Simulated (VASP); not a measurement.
# Pd (C2/c) in VASP: single point with BLYP

Aim: the single point of Pd with BLYP.

All numbers are computed with VASP 6.6.1; they aren't measurements. Logs are shortened: lines on timing, memory, paths and dates and some standing lists are left out, and cuts for length are marked.

## 1. The cell of the first run

The structure is monoclinic, space group C2/c (No. 15). The conventional cell has a = 2.748 Å, b = 8.955 Å, c = 2.774 Å, α = 90.00°, β = 90.37°, γ = 90.00°. Within 3.6 Å of Pd (site symmetry 2) lie 10 Pd at 2.75 to 2.87 Å.

## 2. Single point, BLYP, collinear spin

File INCAR:

```
  PREC = Accurate
  ENCUT = 520
  EDIFF = 1E-7
  ISMEAR = -1
  SIGMA = 0.05
  LREAL = False
  LASPH = True
  NELM = 150
  ALGO = Normal
  ISIF = 2
  LWAVE = False
  LCHARG = True
  ISPIN = 2
  MAGMOM = 0.5 -0.5
  LORBIT = 11
  LMAXMIX = 4
  GGA = B5
  ALDAX = 1.0
  AGGAX = 1.0
  AGGAC = 1.0
  ALDAC = 0.0
  LVHAR = True
  NBANDS = 21
  KPAR = 4
```

File KPOINTS:

```
Automatic mesh
0
Gamma
  20 20 19
```

File POSCAR:

```
Pd
1.0
   -2.9628072128      3.3696622978      1.3435437133
    3.3696622978     -2.9628072128      1.3435437133
    1.9151276262      1.9151276262     -0.5983878801
Pd
2
Direct
    0.0077423408      0.9922576592      1.0000000000
    0.7422576592      0.2577423408      0.5000000000
```

Potentials or basis: VASP PAW PBE potentials, release 64 (Pd).

On the command line:

```
$ cat potpaw_PBE.64/Pd/POTCAR > POTCAR
$ mpirun -np 4 vasp_std > vasp.out
```

OUTCAR:

```text
PREC = Accurate
   ENCUT = 520
   EDIFF = 1E-7
   ISMEAR = -1
   LREAL = False
   LASPH = True
   NELM = 150
   ISIF = 2
   ISPIN = 2
   LORBIT = 11
   GGA = B5

 ion  position               nearest neighbor table
   1  0.008  0.992  0.000-   2 2.75   2 2.75   2 2.86   2 2.86   2 2.87   2 2.87
   2  0.742  0.258  0.500-   1 2.75   1 2.75   1 2.86   1 2.86   1 2.87   1 2.87

  LATTYP: Found a base centered monoclinic cell.
 ALAT       =     2.7479994466
 B/A-ratio  =     3.2589032273
 C/A-ratio  =     1.0093579706
 COS(beta)  =    -0.0065023133

  Lattice vectors:

 A1 = (  -2.9628072128,   3.3696622978,   1.3435437133)
 A2 = (   3.3696622978,  -2.9628072128,   1.3435437133)
 A3 = (   1.9151276262,   1.9151276262,  -0.5983878801)

Analysis of symmetry for initial positions (statically):
=====================================================================
 Subroutine PRICEL returns:
 Original cell was already a primitive cell.

 Routine SETGRP: Setting up the symmetry group for a
 base centered monoclinic supercell.

 Subroutine GETGRP returns: Found  4 space group operations
 (whereof  2 operations were pure point group operations)
 out of a pool of  4 trial point group operations.

The static configuration has the point symmetry C_2 .
 The point group associated with its full space group is C_2h.

Analysis of symmetry for dynamics (positions and initial velocities):
=====================================================================
 Subroutine PRICEL returns:
 Original cell was already a primitive cell.

 Routine SETGRP: Setting up the symmetry group for a
 base centered monoclinic supercell.

 Subroutine GETGRP returns: Found  4 space group operations
 (whereof  2 operations were pure point group operations)
 out of a pool of  4 trial point group operations.

The dynamic configuration has the point symmetry C_2 .
 The point group associated with its full space group is C_2h.

Analysis of structural, dynamic, and magnetic symmetry:
=====================================================================
 Subroutine PRICEL returns:
 Original cell was already a primitive cell.

 Routine SETGRP: Setting up the symmetry group for a
 base centered monoclinic supercell.

 Subroutine GETGRP returns: Found  4 space group operations
 (whereof  2 operations were pure point group operations)
 out of a pool of  4 trial point group operations.

The overall configuration has the point symmetry C_2 .
 The point group associated with its full space group is C_2h.

 Subroutine INISYM returns: Found  4 space group operations
 (whereof  2 operations are pure point group operations),
 and found     1 'primitive' translations

----------------------------------------------------------------------------------------

                                     Primitive cell

  volume of cell :      34.1293

  direct lattice vectors                    reciprocal lattice vectors
    -2.962807213  3.369662298  1.343543713    -0.023444655  0.134471620  0.355339430
     3.369662298 -2.962807213  1.343543713     0.134471620 -0.023444655  0.355339430
     1.915127626  1.915127626 -0.598387880     0.249285766  0.249285766 -0.075489305

  length of vectors
     4.683797636  4.683797636  2.773715145     0.380655197  0.380655197  0.360534910

  position of ions in fractional coordinates (direct lattice)
     0.007742341  0.992257659  0.000000000
     0.742257659  0.257742341  0.500000000

  ion indices of the primitive-cell ions
   primitive index   ion index
                 1           1
                 2           2

----------------------------------------------------------------------------------------

 KPOINTS: Automatic mesh

Automatic generation of k-mesh.
 Grid dimensions read from file:
 generate k-points for:   20   20   19

 Generating k-lattice:

  Cartesian coordinates                     Fractional coordinates (reciprocal lattice)
    -0.001172233  0.006723581  0.017766972     0.050000000 -0.000000000  0.000000000
     0.006723581 -0.001172233  0.017766972    -0.000000000  0.050000000  0.000000000
     0.013120303  0.013120303 -0.003973121    -0.000000000 -0.000000000  0.052631579

  Length of vectors
     0.019032760  0.019032760  0.018975522

  Shift w.r.t. Gamma in fractional coordinates (k-lattice)
     0.000000000  0.000000000  0.000000000

 Subroutine IBZKPT returns following result:
 ===========================================

 Found   2001 irreducible k-points:

 Following reciprocal coordinates:
            Coordinates               Weight
  0.000000  0.000000  0.000000      1.000000
  0.050000  0.000000 -0.000000      4.000000
  0.100000  0.000000 -0.000000      4.000000
  0.150000  0.000000  0.000000      4.000000
  0.200000  0.000000 -0.000000      4.000000
  0.250000  0.000000 -0.000000      4.000000
[... 16 lines left out ...]
 -0.400000  0.050000  0.000000      4.000000
 -0.350000  0.050000  0.000000      4.000000
 [... further k-points ...]
   k-points           NKPTS =   2001   k-points in BZ     NKDIM =   2001   number of bands    NBANDS=     21
   number of dos      NEDOS =    301   number of ions     NIONS =      2
   total plane-waves  NPLWV =  31104
   dimension x,y,z NGX =    36 NGY =   36 NGZ =   24
   dimension x,y,z NGXF=    72 NGYF=   72 NGZF=   48
   ions per type =               2
   NGX,Y,Z   is equivalent  to a cutoff of  12.78, 12.78, 14.38 a.u.
   NGXF,Y,Z  is equivalent  to a cutoff of  25.56, 25.56, 28.77 a.u.
 SYSTEM =  unknown system
   PREC   = accura    normal or accurate (medium, high low for compatibility)
   ISTART =      0    job   : 0-new  1-cont  2-samecut
   ICHARG =      2    charge: 1-file 2-atom 10-const
   ISPIN  =      2    spin polarized calculation?
   LNONCOLLINEAR =      F non collinear calculations
   LSORBIT =      F    spin-orbit coupling
   LASPH  =      T    aspherical Exc in radial PAW
   ENCUT  =  520.0 eV  38.22 Ry    6.18 a.u.   8.71  8.71  5.16*2*pi/ulx,y,z
   NELM   =    150;   NELMIN=  2; NELMDL= -5     # of ELM steps
   EDIFF  = 0.1E-06   stopping-criterion for ELM
   LREAL  =      F    real-space projection
   EDIFFG = 0.1E-05   stopping-criterion for IOM
   NSW    =      0    number of steps for IOM
   IBRION =     -1    ionic relax: 0-MD 1-quasi-New 2-CG
   NFREE  =      0    steps in history (QN), initial steepest desc. (CG)
   ISIF   =      2    stress and relaxation
   ISYM   =      2    0-nonsym 1-usesym 2-fastsym
   POTIM  = 0.5000    time-step for ionic-motion
   TEBEG  =    0.0;   TEEND  =   0.0 temperature during run
   PSTRESS=    0.0 pullay stress
   NELECT =      20.0000    total number of electrons
   NUPDOWN=      -1.0000    fix difference up-down
   EMIN   =  10.00;   EMAX   =-10.00  energy-range for DOS
   EFERMI =   0.00;   METHOD = LEGACY
   ISMEAR =    -1;   SIGMA  =   0.05  broadening in eV -4-tet -1-fermi 0-gaus
   EFERMI_NEDOS =   21; number of points for ismear=-14 and -15
   IALGO  =     38    algorithm
   IMIX   =      4    mixing-type and parameters
     AMIX     =   0.40;   BMIX     =  1.00
     AMIX_MAG =   1.60;   BMIX_MAG =  1.00
  volume/ion in A,a.u.               =      17.06       115.16
  Fermi-wavevector in a.u.,A,eV,Ry     =   1.369964  2.588856 25.535417  1.876800
  Thomas-Fermi vector in A             =   2.495792
   LORBIT       =     11    0 simple, 1 ext, 2 COOP (PROOUT), +10 PAW based schemes
   GGA     = B5    functional components
   LHFCALC =     F    Hartree Fock is set to
   AEXX    =    0.0000 exact exchange contribution
   IVDW    =     0    specifies the selected vdW correction
   LEPSILON=     F    determine dielectric tensor
   LRPA    =     F    only Hartree local field effects (RPA)
 spin polarized calculation
  energy-cutoff  :      520.00
  volume of cell :       34.13
 maximum number of plane-waves:       937
   NGX = 17   NGY = 17   NGZ = 11

 number of electron      20.0000002 magnetization       0.0000000

 number of electron      20.0000002 magnetization      -0.0000000

 Free energy of the ion-electron system (eV)
  ---------------------------------------------------
  ext. energy  EPLUGINS =         0.00000000
  ---------------------------------------------------
  free energy    TOTEN  =        -8.59282048 eV

  energy without entropy =       -8.56372016  energy(sigma->0) =       -8.57827032

 E-fermi :   8.0984     XC(G=0): -11.6294

 val. band max:        8.0980819782   @ k =  -0.0500  -0.2000   0.1053
 cond. band min:       8.0997091761   @ k =   0.3500   0.2000  -0.0000
 fundamental gap:      0.0016271979
 Fermi energy:         8.0984017764

 spin component 1

 k-point     1 :       0.0000    0.0000    0.0000
  band No.  band energies     occupation
      1       2.0909      1.00000
      2       3.6348      1.00000
      3       4.2258      1.00000
      4       4.6878      1.00000
      5       5.7750      1.00000
      6       6.1511      1.00000
[... 13 lines left out ...]
     20      29.3427      0.00000
     21      29.9442      0.00000
[... 529 lines left out ...]
 k-point    24 :      -0.3500    0.0500    0.0000
  band No.  band energies     occupation
      1       3.7036      1.00000
      2       4.1422      1.00000
      3       4.9321      1.00000
      4       5.6483      1.00000
      5       5.8508      1.00000
      6       6.1270      1.00000
[... 13 lines left out ...]
     20      31.4296      0.00000
     21      31.6301      0.00000

 [... further k-points ...]

 Fermi energy:         8.0984017764

 spin component 2

 k-point     1 :       0.0000    0.0000    0.0000
  band No.  band energies     occupation
      1       2.0909      1.00000
      2       3.6348      1.00000
      3       4.2258      1.00000
      4       4.6878      1.00000
      5       5.7750      1.00000
      6       6.1511      1.00000
[... 13 lines left out ...]
     20      29.3427      0.00000
     21      29.9442      0.00000
[... 529 lines left out ...]
 k-point    24 :      -0.3500    0.0500    0.0000
  band No.  band energies     occupation
      1       3.7036      1.00000
      2       4.1422      1.00000
      3       4.9321      1.00000
      4       5.6483      1.00000
      5       5.8508      1.00000
      6       6.1270      1.00000
[... 13 lines left out ...]
     20      31.4296      0.00000
     21      31.6301      0.00000

 [... further k-points ...]

------------------------ aborting loop because EDIFF is reached ----------------------------------------

  FORCE on cell =-STRESS in cart. coord.  units (eV):
  Direction    XX          YY          ZZ          XY          YZ          ZX
  --------------------------------------------------------------------------------------
  -------------------------------------------------------------------------------------
  Total        0.1585161      0.1585161      0.0689791     -0.0532002     -0.0003001     -0.0003000
  in kB        7.4414345      7.4414345      3.2381778     -2.4974482     -0.0140863     -0.0140810
  external PRESSURE =       6.0403489 kB  Pullay stress =       0.0000000 kB

 VOLUME and BASIS-vectors are now :
 -----------------------------------------------------------------------------
  energy-cutoff  :      520.00
  volume of cell :       34.13
      direct lattice vectors                 reciprocal lattice vectors
    -2.962807213  3.369662298  1.343543713    -0.023444655  0.134471620  0.355339430
     3.369662298 -2.962807213  1.343543713     0.134471620 -0.023444655  0.355339430
     1.915127626  1.915127626 -0.598387880     0.249285766  0.249285766 -0.075489305

 POSITION                                       TOTAL-FORCE (eV/Angst)
 -----------------------------------------------------------------------------------
      3.32063     -2.91378      1.34354         0.002397     -0.002397      0.000000
     -0.37310      2.69508      1.04435        -0.002397      0.002397     -0.000000
 -----------------------------------------------------------------------------------
    total drift:                               -0.000000      0.000000     -0.000000

  FREE ENERGIE OF THE ION-ELECTRON SYSTEM (eV)
  ---------------------------------------------------
  free  energy   TOTEN  =        -8.5928204825 eV

  energy  without entropy=       -8.5637201586  energy(sigma->0) =       -8.57827032

 total charge

# of ion       s       p       d       tot
------------------------------------------
    1        0.437   0.348   8.509   9.293
    2        0.437   0.348   8.509   9.293
--------------------------------------------------
tot          0.873   0.695  17.018  18.586

 magnetization (x)

# of ion       s       p       d       tot
------------------------------------------
    1        0.000   0.000   0.000   0.000
    2       -0.000  -0.000  -0.000  -0.000
--------------------------------------------------
tot          0.000   0.000   0.000   0.000
```

Wall time 10 min (4 MPI ranks of Intel Xeon Platinum 8259CL at 2.50GHz (Skylake/Cascade Lake), shared host); peak memory 1.7 GiB.

What came out:

```yaml
Free_energy: -8.5928 eV
Pressure: 0.6 GPa
Largest_force: 0.003 eV/Å
Band_gap_on_the_k_mesh: zero (filled and empty bands overlap)
Net_moment: 0.00 μB per cell
Valence_electrons_inside_the_program's_atomic_spheres: Pd 9.29
```

Forces in eV/Å, atoms in the order of the input:
```
Pd   0.002 -0.002  0.000
Pd  -0.002  0.002  0.000
```

Levels at points of the mesh, in eV from the Fermi level:
Spin up:
| k point | band 7 | band 8 | band 9 | band 10 | band 11 | band 12 | band 13 | band 14 |
| --- | --- | --- | --- | --- | --- | --- | --- | --- |
| (0.00, 0.00, 0.00) | -1.27 | -0.82 | -0.44 | -0.23 | 0.28 | 2.22 | 7.25 | 13.92 |
| (0.50, 0.00, 0.00) | -1.37 | -0.96 | -0.95 | -0.11 | 1.89 | 3.79 | 4.53 | 9.13 |
| (0.50, 0.50, 0.00) | -1.49 | -1.21 | -1.14 | -0.61 | -0.05 | 0.08 | 14.12 | 14.24 |
Spin down:
```csv
k point,band 8,band 9,band 10,band 11,band 12,band 13
"(0.00, 0.00, 0.00)",-0.82,-0.44,-0.23,0.28,2.22,7.25
"(0.50, 0.00, 0.00)",-0.96,-0.95,-0.11,1.89,3.79,4.53
"(0.50, 0.50, 0.00)",-1.21,-1.14,-0.61,-0.05,0.08,14.12
```

Caveat: the PAW data sets were made with another functional, which shifts forces and pressure a little.
